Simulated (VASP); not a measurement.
A run of VASP 6.6.1 is set up as follows.

File INCAR:

```
  PREC = Accurate
  ENCUT = 640
  EDIFF = 1E-7
  ISMEAR = 0
  SIGMA = 0.1
  LREAL = F
  LASPH = T
  NELM = 120
  ALGO = Normal
  ISIF = 3
  LWAVE = F
  LCHARG = F
  GGA = PE
  IBRION = 2
  NSW = 90
  EDIFFG = -0.04
  ISYM = 0
  GGA_COMPAT = F
  NELMIN = 4
  KPAR = 2
```

File KPOINTS:

```
Automatic mesh
0
Gamma
  2 2 2
  0.5 0.5 0.5
```

The input POSCAR:

```
B2P3
1.0
    7.0141520000      0.0701380000     -0.0048670000
    0.0701380000      7.2226980000      0.0539610000
   -0.0048670000      0.0539610000      7.2453270000
P B
15 10
Direct
    0.3247250152      0.7150225959      0.7035553032
    0.6320637964      0.9769776778      0.8490110771
    0.6123833114      0.3408028027      0.1768738251
    0.1156924025      0.0576514200      0.8072024270
    0.5679863731      0.9523191025      0.3712381780
    0.8392029228      0.8852034345      0.1901115232
    0.9042123753      0.2556485443      0.8921127584
    0.5162972892      0.6522203896      0.4647500254
    0.1122108608      0.7182045760      0.4717732558
    0.0492330812      0.2132806909      0.3958618199
    0.3310430131      0.9212408554      0.1522991627
    0.1741148856      0.3568777669      0.1568056894
    0.8150476800      0.5671524094      0.5577352119
    0.3804940959      0.2246505364      0.7973439323
    0.1697120537      0.4598995524      0.7500401310
    0.7528746752      0.1076779632      0.0420700263
    0.6581115608      0.4545488447      0.8103599659
    0.7913209060      0.3190898247      0.4227696058
    0.4685499838      0.7894683849      0.9485306228
    0.0791698952      0.9587314790      0.3234593707
    0.8422230714      0.6326059821      0.0481105762
    0.0199620539      0.4869501036      0.9789678706
    0.6107290011      0.5730123527      0.0021949224
    0.2641986406      0.1488881943      0.0213367819
    0.7289138374      0.3120427225      0.6571955877
```

Potentials or basis: VASP PAW PBE potentials, release 64 (P, B).

Launch:

```bash
$ cat potpaw_PBE.64/P/POTCAR potpaw_PBE.64/B/POTCAR > POTCAR
$ mpirun -np 8 vasp_std > vasp.out
```

Question: Predict the band gap on the k mesh.

Answer: Zero (an odd number of electrons rules out a gap without spin polarisation).

Question: Estimate the relaxed volume.

Answer: 14.23 Å³/atom.

Question: Estimate the relaxed cell.

Answer: a = 6.904 Å, b = 7.279 Å, c = 7.194 Å, α = 87.58°, β = 82.27°, γ = 83.38°.

Question: Predict the space group after relaxing (to 0.1 Å).

Answer: P1 (No. 1).

Final structure:
```xyz
25
Lattice="6.8766 0.4048 0.4668 0.4046 7.2660 0.1430 0.4766 0.1370 7.1773" Properties=species:S:1:pos:R:3 pbc="T T T"
P     3.0374    5.8360    5.8200
P     5.4582    7.2830    6.5165
P     4.3275    2.7285    1.6116
P     1.3906    0.6105    5.6913
P     4.3269    7.2857    3.0135
P     6.2363    6.8673    1.8260
P     6.7905    2.6158    6.9031
P     3.8908    5.3059    3.8667
P     1.0492    4.9969    3.5176
P     0.3512    1.4752    2.9026
P     2.7599    6.8593    1.4248
P     1.5807    2.5595    1.3344
P     5.9078    4.4438    4.2977
P     3.4439    1.4328    5.7307
P     1.8220    4.1090    5.5594
B     5.1851    1.1521    0.6178
B     5.4567    3.6262    5.9819
B     5.3955    2.7219    3.3423
B     4.2240    5.8813    7.3155
B     0.9748    6.7879    2.4919
B     6.0750    5.1130    0.9364
B     0.4177    3.6102    0.1135
B     5.1378    4.4106    7.5439
B     1.9773    1.1067    0.1773
B     4.6628    2.6242    4.8922
```

Caveat: the k points lie up to 0.46 Å⁻¹ apart in the final cell, too coarse for converged energies and pressures of a metal; the atoms stand as in a frame of molecular dynamics; an odd number of electrons without spin polarisation forces a metal; a magnetic or distorted state may lie lower.

The PBE cell relaxation behind this (25 atoms in its input) took 27 min (wall time) on 8 MPI ranks of Intel Xeon Platinum 8259CL (Skylake/Cascade Lake). The host was shared with other jobs.
